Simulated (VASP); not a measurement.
# PaS2 (R-3m) in VASP: single point with PBE

Aim: the single point of PaS2 with PBE.

Everything below comes from runs of VASP 6.6.1. Logs are shortened: lines on timing, memory, paths and dates and some standing lists are left out, and cuts for length are marked.

## Step 1: The cell of the first run

The structure is trigonal, space group R-3m (No. 166). The conventional cell has a = 4.056 Å, b = 4.056 Å, c = 20.334 Å, α = 90.00°, β = 90.00°, γ = 120.00°. Pa (site symmetry -3m) has 6 S at 2.73 Å within 3.6 Å. Within 3.7 Å of S (site symmetry 3m) lie 3 Pa at 2.73 Å and 3 S at 3.65 Å.

## Step 2: Single point, PBE, collinear spin (32.20 Å³/atom)

Input file INCAR:

```
SYSTEM = PaS2
  PREC = Accurate
  ENCUT = 520
  EDIFF = 1E-6
  ISMEAR = 0
  SIGMA = 0.05
  LREAL = .False.
  LASPH = .True.
  NELM = 150
  ALGO = Normal
  ISIF = 2
  LWAVE = .False.
  LCHARG = .False.
  ISPIN = 2
  MAGMOM = 0.85 0 0
  LORBIT = 11
  LMAXMIX = 6
  GGA = PE
  NBANDS = 24
```

Input file KPOINTS:

```
Automatic mesh
0
Gamma
  10 10 10
  0 0 0
```

Input file POSCAR:

```
PaS2
1.0
    2.0282092497      1.1709871563      6.7779384455
   -2.0282092497      1.1709871563      6.7779384455
    0.0000000000     -2.3419743126      6.7779384455
Pa S
1 2
Direct
    0.0000000000      0.0000000000      0.0000000000
    0.2645710981      0.2645710981      0.2645710981
    0.7354289019      0.7354289019      0.7354289019
```

Potentials or basis: VASP PAW PBE potentials, release 64 (Pa, S).

Command:

```sh
$ cat potpaw_PBE.64/Pa/POTCAR potpaw_PBE.64/S/POTCAR > POTCAR
$ mpirun -np 1 vasp_std > vasp.out
```

OUTCAR:

```text
SYSTEM = PaS2
   PREC = Accurate
   ENCUT = 520
   EDIFF = 1E-6
   ISMEAR = 0
   LREAL = .False.
   LASPH = .True.
   NELM = 150
   ISIF = 2
   ISPIN = 2
   LORBIT = 11
   GGA = PE

 ion  position               nearest neighbor table
   1  0.000  0.000  0.000-   3 2.73   3 2.73   2 2.73   2 2.73   3 2.73   2 2.73
   2  0.265  0.265  0.265-   1 2.73   1 2.73   1 2.73
   3  0.735  0.735  0.735-   1 2.73   1 2.73   1 2.73

  LATTYP: Found a trigonal (rhomboedric) cell.
 ALAT       =     7.1711430924
 COS(alpha) =     0.8400151948

  Lattice vectors:

 A1 = (   2.0282092497,   1.1709871563,   6.7779384455)
 A2 = (  -2.0282092497,   1.1709871563,   6.7779384455)
 A3 = (   0.0000000000,  -2.3419743126,   6.7779384455)

Analysis of symmetry for initial positions (statically):
=====================================================================
 Subroutine PRICEL returns:
 Original cell was already a primitive cell.

 Routine SETGRP: Setting up the symmetry group for a
 trigonal (rhombohedral) supercell.

 Subroutine GETGRP returns: Found 12 space group operations
 (whereof 12 operations were pure point group operations)
 out of a pool of 12 trial point group operations.

The static configuration has the point symmetry D_3d.

Analysis of symmetry for dynamics (positions and initial velocities):
=====================================================================
 Subroutine PRICEL returns:
 Original cell was already a primitive cell.

 Routine SETGRP: Setting up the symmetry group for a
 trigonal (rhombohedral) supercell.

 Subroutine GETGRP returns: Found 12 space group operations
 (whereof 12 operations were pure point group operations)
 out of a pool of 12 trial point group operations.

The dynamic configuration has the point symmetry D_3d.

Analysis of structural, dynamic, and magnetic symmetry:
=====================================================================
 Subroutine PRICEL returns:
 Original cell was already a primitive cell.

 Routine SETGRP: Setting up the symmetry group for a
 trigonal (rhombohedral) supercell.

 Subroutine GETGRP returns: Found 12 space group operations
 (whereof 12 operations were pure point group operations)
 out of a pool of 12 trial point group operations.

The overall configuration has the point symmetry D_3d.

 Subroutine INISYM returns: Found 12 space group operations
 (whereof 12 operations are pure point group operations),
 and found     1 'primitive' translations

----------------------------------------------------------------------------------------

                                     Primitive cell

  volume of cell :      96.5859

  direct lattice vectors                    reciprocal lattice vectors
     2.028209250  1.170987156  6.777938446     0.246522887  0.142330055  0.049179162
    -2.028209250  1.170987156  6.777938446    -0.246522887  0.142330055  0.049179162
     0.000000000 -2.341974313  6.777938446     0.000000000 -0.284660111  0.049179162

  length of vectors
     7.171143092  7.171143092  7.171143092     0.288877082  0.288877082  0.288877082

  position of ions in fractional coordinates (direct lattice)
     0.000000000  0.000000000  0.000000000
     0.264571098  0.264571098  0.264571098
     0.735428902  0.735428902  0.735428902

  ion indices of the primitive-cell ions
   primitive index   ion index
                 1           1
                 2           2
                 3           3

----------------------------------------------------------------------------------------

 KPOINTS: Automatic mesh

Automatic generation of k-mesh.
 Grid dimensions read from file:
 generate k-points for:   10   10   10

 Generating k-lattice:

  Cartesian coordinates                     Fractional coordinates (reciprocal lattice)
     0.024652289  0.014233006  0.004917916     0.100000000 -0.000000000  0.000000000
    -0.024652289  0.014233006  0.004917916    -0.000000000  0.100000000  0.000000000
     0.000000000 -0.028466011  0.004917916     0.000000000  0.000000000  0.100000000

  Length of vectors
     0.028887708  0.028887708  0.028887708

  Shift w.r.t. Gamma in fractional coordinates (k-lattice)
     0.000000000  0.000000000  0.000000000

 Subroutine IBZKPT returns following result:
 ===========================================

 Found    116 irreducible k-points:

 Following reciprocal coordinates:
            Coordinates               Weight
  0.000000  0.000000  0.000000      1.000000
  0.100000  0.000000  0.000000      6.000000
  0.200000  0.000000  0.000000      6.000000
  0.300000 -0.000000  0.000000      6.000000
  0.400000 -0.000000  0.000000      6.000000
  0.500000 -0.000000  0.000000      3.000000
[... 16 lines left out ...]
  0.300000  0.300000  0.000000      6.000000
  0.400000  0.300000  0.000000     12.000000
 [... further k-points ...]
   k-points           NKPTS =    116   k-points in BZ     NKDIM =    116   number of bands    NBANDS=     24
   number of dos      NEDOS =    301   number of ions     NIONS =      3
   total plane-waves  NPLWV = 157464
   dimension x,y,z NGX =    54 NGY =   54 NGZ =   54
   dimension x,y,z NGXF=   108 NGYF=  108 NGZF=  108
   ions per type =               1   2
   NGX,Y,Z   is equivalent  to a cutoff of  12.52, 12.52, 12.52 a.u.
   NGXF,Y,Z  is equivalent  to a cutoff of  25.04, 25.04, 25.04 a.u.
 SYSTEM =  PaS2
   PREC   = accura    normal or accurate (medium, high low for compatibility)
   ISTART =      0    job   : 0-new  1-cont  2-samecut
   ICHARG =      2    charge: 1-file 2-atom 10-const
   ISPIN  =      2    spin polarized calculation?
   LNONCOLLINEAR =      F non collinear calculations
   LSORBIT =      F    spin-orbit coupling
   LASPH  =      T    aspherical Exc in radial PAW
   ENCUT  =  520.0 eV  38.22 Ry    6.18 a.u.  13.33 13.33 13.33*2*pi/ulx,y,z
   NELM   =    150;   NELMIN=  2; NELMDL= -5     # of ELM steps
   EDIFF  = 0.1E-05   stopping-criterion for ELM
   LREAL  =      F    real-space projection
   EDIFFG = 0.1E-04   stopping-criterion for IOM
   NSW    =      0    number of steps for IOM
   IBRION =     -1    ionic relax: 0-MD 1-quasi-New 2-CG
   NFREE  =      0    steps in history (QN), initial steepest desc. (CG)
   ISIF   =      2    stress and relaxation
   ISYM   =      2    0-nonsym 1-usesym 2-fastsym
   POTIM  = 0.5000    time-step for ionic-motion
   TEBEG  =    0.0;   TEEND  =   0.0 temperature during run
   PSTRESS=    0.0 pullay stress
   NELECT =      25.0000    total number of electrons
   NUPDOWN=      -1.0000    fix difference up-down
   EMIN   =  10.00;   EMAX   =-10.00  energy-range for DOS
[... 5 lines left out ...]
     AMIX     =   0.40;   BMIX     =  1.00
     AMIX_MAG =   1.60;   BMIX_MAG =  1.00
  volume/ion in A,a.u.               =      32.20       217.26
  Fermi-wavevector in a.u.,A,eV,Ry     =   1.043319  1.971586 14.810126  1.088514
  Thomas-Fermi vector in A             =   2.178022
   LORBIT       =     11    0 simple, 1 ext, 2 COOP (PROOUT), +10 PAW based schemes
   GGA     = PE    functional components
   LHFCALC =     F    Hartree Fock is set to
   AEXX    =    0.0000 exact exchange contribution
   IVDW    =     0    specifies the selected vdW correction
   LEPSILON=     F    determine dielectric tensor
   LRPA    =     F    only Hartree local field effects (RPA)
 spin polarized calculation
 Gauss-broadening in eV      SIGMA  =   0.05
  energy-cutoff  :      520.00
  volume of cell :       96.59
 maximum number of plane-waves:      2625
 NGX is ok and might be reduce to    54
   NGX = 27   NGY = 27   NGZ = 27

 number of electron      25.0000000 magnetization       0.9999694

 Free energy of the ion-electron system (eV)
  ---------------------------------------------------
  ext. energy  EPLUGINS =         0.00000000
  ---------------------------------------------------
  free energy    TOTEN  =       -22.30956344 eV

  energy without entropy =      -22.30223700  energy(sigma->0) =      -22.30590022

 E-fermi :   4.4962     XC(G=0):  -8.2425

 val. band max:        4.4957947184   @ k =  -0.3000   0.4000   0.1000
 cond. band min:       4.4965261356   @ k =  -0.4000   0.3000  -0.0000
 fundamental gap:      0.0007314173
 Fermi energy:         4.4961795154

 spin component 1

 k-point     1 :       0.0000    0.0000    0.0000
  band No.  band energies     occupation
      1     -38.2641      1.00000
      2     -15.1281      1.00000
      3     -14.5563      1.00000
      4     -14.5563      1.00000
      5      -9.1071      1.00000
      6      -7.6040      1.00000
[... 16 lines left out ...]
     23       7.6960      0.00000
     24       9.6600      0.00000
[... 598 lines left out ...]
      2     -15.3164      1.00000
      3     -14.8906      1.00000
      4     -14.7383      1.00000
      5      -8.4483      1.00000
      6      -7.7802      1.00000
[... 16 lines left out ...]
     23       9.3238      0.00000
     24      10.0204      0.00000

 [... further k-points ...]

 spin component 2

 k-point     1 :       0.0000    0.0000    0.0000
  band No.  band energies     occupation
      1     -37.7587      1.00000
      2     -14.7615      1.00000
      3     -14.1748      1.00000
      4     -14.1748      1.00000
      5      -9.0894      1.00000
      6      -7.5803      1.00000
[... 16 lines left out ...]
     23       7.8442      0.00000
     24       9.7758      0.00000
[... 598 lines left out ...]
      2     -14.9743      1.00000
      3     -14.5054      1.00000
      4     -14.3616      1.00000
      5      -8.4424      1.00000
      6      -7.7478      1.00000
[... 16 lines left out ...]
     23       9.4862      0.00000
     24      10.1596      0.00000

 [... further k-points ...]
[... 5 lines left out ...]
  --------------------------------------------------------------------------------------
  -------------------------------------------------------------------------------------
  Total       -0.0418529     -0.0418529     -0.0001548      0.0000000      0.0000000     -0.0000000
  in kB       -0.6942603     -0.6942603     -0.0025679      0.0000000      0.0000000     -0.0000000
  external PRESSURE =      -0.4636962 kB  Pullay stress =       0.0000000 kB

 VOLUME and BASIS-vectors are now :
 -----------------------------------------------------------------------------
  energy-cutoff  :      520.00
  volume of cell :       96.59
      direct lattice vectors                 reciprocal lattice vectors
     2.028209250  1.170987156  6.777938446     0.246522887  0.142330055  0.049179162
    -2.028209250  1.170987156  6.777938446    -0.246522887  0.142330055  0.049179162
     0.000000000 -2.341974313  6.777938446     0.000000000 -0.284660111  0.049179162

 POSITION                                       TOTAL-FORCE (eV/Angst)
 -----------------------------------------------------------------------------------
      0.00000      0.00000      0.00000        -0.000000      0.000000     -0.000000
      0.00000      0.00000      5.37974         0.000000      0.000000     -0.012774
      0.00000      0.00000     14.95408         0.000000     -0.000000      0.012774
 -----------------------------------------------------------------------------------
    total drift:                               -0.000000      0.000000     -0.000000

  FREE ENERGIE OF THE ION-ELECTRON SYSTEM (eV)
  ---------------------------------------------------
  free  energy   TOTEN  =       -22.3095634433 eV

  energy  without entropy=      -22.3022369981  energy(sigma->0) =      -22.30590022

 total charge

# of ion       s       p       d       f       tot
--------------------------------------------------
    1        2.140   5.932   1.025   1.483  10.580
    2        1.342   2.425   0.000   0.000   3.767
    3        1.342   2.425   0.000   0.000   3.767
--------------------------------------------------
tot          4.824  10.781   1.025   1.483  18.113

 magnetization (x)

# of ion       s       p       d       f       tot
--------------------------------------------------
    1        0.012   0.013   0.075   0.802   0.901
    2       -0.002  -0.023   0.000   0.000  -0.025
    3       -0.002  -0.023   0.000   0.000  -0.025
--------------------------------------------------
tot          0.009  -0.034   0.075   0.802   0.851
```

Run time: 21 min. Hardware: 1 thread of Intel Xeon Platinum 8488C (Sapphire Rapids), shared host; peak memory 0.81 GiB.

What came out:

```yaml
Free_energy: -22.3096 eV
Pressure: 0.0 GPa
Largest_force: 0.013 eV/Å
Band_gap_on_the_k_mesh: zero (filled and empty bands overlap)
Net_moment: 1.00 μB per cell
Site_moments: Pa +0.90; S -0.03 μB
Valence_electrons_inside_the_program's_atomic_spheres: Pa 10.58; S 3.77
```

Forces in eV/Å, atoms in the order of the input:
```
Pa   0.000  0.000  0.000
S    0.000  0.000 -0.013
S    0.000  0.000  0.013
```

Caveat: spin-orbit coupling is left out, which moves the levels of the heavy elements.
